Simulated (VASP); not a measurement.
SnTe, 2 atoms in the cell. The structure is cubic, space group Fm-3m (No. 225). The conventional cell has a = 6.236 Å, b = 6.236 Å, c = 6.236 Å, α = 90.00°, β = 90.00°, γ = 90.00°. Within 4.1 Å of Sn (site symmetry m-3m) lie 6 Te at 3.12 Å. Within 4.1 Å of Te (site symmetry m-3m) lie 6 Sn at 3.12 Å. 

| Quantity | Value |
| --- | --- |
| Program | VASP 6.6.1 |
| Task | single point |
| Functional | LDA |
| Potentials or basis | VASP PAW LDA potentials, release 64 (Sn_d, Te) |
| Cutoff | 500 eV |
| k mesh | 10 × 10 × 10 |
| Occupations | gaussian, width 0.01 eV |
| Spin | no spin polarisation |
| Dipole correction | no |
| Further INCAR settings | ALGO = Normal; EDIFF = 1e-06; NBANDS = 17 |

Potentials or basis: VASP PAW LDA potentials, release 64 (Sn_d, Te).

Launch:

```console
$ cat potpaw_LDA.64/Sn_d/POTCAR potpaw_LDA.64/Te/POTCAR > POTCAR
$ mpirun -np 1 vasp_std > vasp.out
```

Hardware: 1 thread of Intel(R) Xeon(R) Processor (Emerald Rapids), on a shared host.

**Question.** Estimate the wall time of this run.

**Answer.** It took 30 s on 1 thread of Intel(R) Xeon(R) Processor (Emerald Rapids), with other jobs on the host, peak memory 0.18 GiB. Counts: scf iterations 12, k points 47.
